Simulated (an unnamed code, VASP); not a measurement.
Given: the input of a run of the unnamed code on SnO.

The input input.yaml:

```yaml
crystal:
  lattice:
    - [3.355005, 0.0, 0.0]
    - [0.0, 5.674104, 0.0]
    - [0.0, 0.0, 4.22197]
  atoms:
    - { symbol: Sn, position: [0.5, 0.768091, 0.013144] }
    - { symbol: Sn, position: [0.0, 0.231909, 0.513144] }
    - { symbol: O, position: [0.5, 0.10875, 0.236857] }
    - { symbol: O, position: [0.0, 0.89125, 0.736857] }
hamiltonian:
  xc: pbe
  pseudopotentials: { kind: paw }
kpoints:
  mp_grid: { grid: [8, 5, 6] }
scf:
  occupations: { method: fermi_dirac, width: 0.05 }
output:
  forces: true
  stress: true
  eigenvalues: true
```

Potentials or basis: unnamed-code PAW.

Launch:

```console
$ dft run input.yaml --threads 2 --pin off --max-ram 5120MiB --backend cpu --events-out ev --progress --plain --runs-dir out
```

Question: Set up the same calculation for VASP 6.6.1. Potentials there: VASP PAW PBE potentials, release 64 (Sn_d, O_h).

Answer: As run (the cutoff follows the program's own potentials):

The input INCAR:

```
PREC     = Accurate       # precision mode
ENCUT    = 1340           # plane-wave cutoff, eV
EDIFF    = 1E-6           # SCF threshold, eV
ISMEAR   = -1             # smearing method
SIGMA    = 0.05           # smearing width, eV
LREAL    = False          # projectors in reciprocal space
LASPH    = True           # aspherical terms in the spheres
NELM     = 120            # most SCF steps
ALGO     = Normal         # electronic algorithm
ISIF     = 2              # what is computed and relaxed
LWAVE    = False          # write WAVECAR
LCHARG   = False          # write CHGCAR
GGA      = PE             # functional
NBANDS   = 28             # bands
GGA_COMPAT= False
```

KPOINTS

```
Automatic mesh
0
Gamma
  8 5 6
```

The input POSCAR:

```
SnO
1.0
    3.3550050000      0.0000000000      0.0000000000
    0.0000000000      5.6741040000      0.0000000000
    0.0000000000      0.0000000000      4.2219700000
Sn O
2 2
Direct
    0.5000000000      0.7680910000      0.0131440000
    0.0000000000      0.2319090000      0.5131440000
    0.5000000000      0.1087500000      0.2368570000
    0.0000000000      0.8912500000      0.7368570000
```

Potentials or basis: VASP PAW PBE potentials, release 64 (Sn_d, O_h).

Command:

```console
$ cat potpaw_PBE.64/Sn_d/POTCAR potpaw_PBE.64/O_h/POTCAR > POTCAR
$ mpirun -np 1 vasp_std > vasp.out
```

Both were run:

|  | VASP | unnamed code | unnamed code less VASP |
| --- | --- | --- | --- |
| gap on the k mesh at the Fermi level (eV) | 1.49 | 1.50 | +0.008 |
| least direct gap on the mesh (eV) | 2.08 | 2.09 | +0.010 |
| pressure (GPa) | 0.5 | 0.3 | -0.16 |
| traceless stress, the component that is largest in VASP (GPa) | -0.17 | -0.18 | -0.011 |
| rms of the force components (eV/Å) | 0.032 | 0.054 | +0.0223 |

Atom by atom the forces differ by 0.030 eV/Å (rms over components). With one functional, cell and mesh, what is left measures potentials, basis and numerics.

Noted on the unnamed code's run: odd divisions of the mesh miss points on the zone boundary, where band edges often lie, so the gap on the mesh can be too wide.

Cost of the runs:

- unnamed code: 3.7 s of wall time on 2 threads of an Arm Neoverse V2, started by `dft run input.yaml --threads 2 --pin off --max-ram 5120MiB --backend cpu --events-out ev --progress --plain --runs-dir out`.

Each run was timed once on a host shared with other jobs, which can slow it. A run may also have computed things that aren't shown. The unnamed code was a development build.
